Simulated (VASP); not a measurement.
Here is a VASP 6.6.1 calculation.

File INCAR:

```
SYSTEM = Hg
PREC = Accurate
ENCUT = 520
EDIFF = 1E-6
ISMEAR = -1
SIGMA = 0.1
LREAL = .False.
LASPH = .True.
NELM = 80
ALGO = Normal
ISIF = 2
LWAVE = .False.
LCHARG = .False.
GGA = CA
NBANDS = 25
```

Contents of KPOINTS:

```
regular mesh
0
Gamma
  9 9 14
  0 0 0
```

Contents of POSCAR:

```
Hg
1.0
    5.2353881863      0.0000000000      0.0000000000
   -2.6176940931      4.5339791680      0.0000000000
    0.0000000000      0.0000000000      2.9833174931
Hg
3
Direct
    0.0000000000      0.0000000000      0.0000000000
    0.3333333333      0.6666666667      0.5000000000
    0.6666666667      0.3333333333      0.5000000000
```

Potentials or basis: VASP PAW LDA potentials, release 64 (Hg).

The run is started by

```console
$ cat potpaw_LDA.64/Hg/POTCAR > POTCAR
$ mpirun -np 1 vasp_std > vasp.out
```

Task: What does it give for the band gap on the k mesh?

Result: Zero (bands 18 and 19 overlap by 4.74 eV).

Task: Estimate the pressure.

Result: -1.2 GPa.

Stress tensor (GPa, compression positive):
```
-1.31  0.00  0.00
 0.00 -1.31  0.00
 0.00  0.00 -0.87
```

Caveat: spin-orbit coupling is left out, which moves the levels of the heavy elements.

The LDA single point behind this (3 atoms in its input) took 46 s (wall time) on one MPI rank of Intel Xeon 6975P-C (Granite Rapids). The host was shared, so the time is rough.
